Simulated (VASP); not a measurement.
Wanted: the native input for a VASP 6.6.1 run.

```
Task                   : single point
Functional             : PBEsol
Potentials or basis    : VASP PAW PBE potentials, release 64 (Pb_d)
Cutoff                 : 520 eV
k mesh                 : 3 × 3 × 3
Occupations            : gaussian, width 0.1 eV
Spin                   : no spin polarisation
Dipole correction      : no
Further INCAR settings : ALGO = Fast; EDIFF = 1e-07; NBANDS = 96
```

The structure of Pb lies in POSCAR:

```
Pb
1.0
    4.3132046076      2.4902298413      7.7625647701
   -4.3132046076      2.4902298413      7.7625647701
    0.0000000000     -4.9804596825      7.7625647701
Pb
12
Direct
    0.0211513972      0.6466033489      0.0211513972
    0.0211513972      0.0211513972      0.6466033489
    0.6466033489      0.0211513972      0.0211513972
    0.9788486028      0.3533966511      0.9788486028
    0.3533966511      0.9788486028      0.9788486028
    0.9788486028      0.9788486028      0.3533966511
    0.2302816937      0.6166471435      0.2302816937
    0.2302816937      0.2302816937      0.6166471435
    0.6166471435      0.2302816937      0.2302816937
    0.7697183063      0.3833528565      0.7697183063
    0.3833528565      0.7697183063      0.7697183063
    0.7697183063      0.7697183063      0.3833528565
```

The input as run:

INCAR

```
SYSTEM = Pb
  PREC = Accurate
  ENCUT = 520
  EDIFF = 1E-7
  ISMEAR = 0
  SIGMA = 0.1
  LREAL = .False.
  LASPH = .True.
  NELM = 80
  ALGO = Fast
  ISIF = 2
  LWAVE = .False.
  LCHARG = .False.
  GGA = PS
  NBANDS = 96
```

KPOINTS

```
Automatic mesh
0
Gamma
  3 3 3
  0 0 0
```

Potentials or basis: VASP PAW PBE potentials, release 64 (Pb_d).

Command:

```console
$ cat potpaw_PBE.64/Pb_d/POTCAR > POTCAR
$ mpirun -np 1 vasp_std > vasp.out
```

It gave:

- Pressure: 0.0 GPa
- Largest force: 0.011 eV/Å
- Band gap on the k mesh: zero (bands 84 and 85 overlap by 0.73 eV)

Caveat: the PAW data sets were made with another functional, which shifts forces and pressure a little; spin-orbit coupling is left out, which moves the levels of the heavy elements.

Wall time 8.6 min on 1 thread of Intel(R) Xeon(R) 6975P-C (Granite Rapids), with other jobs on the host, peak memory 0.78 GiB.
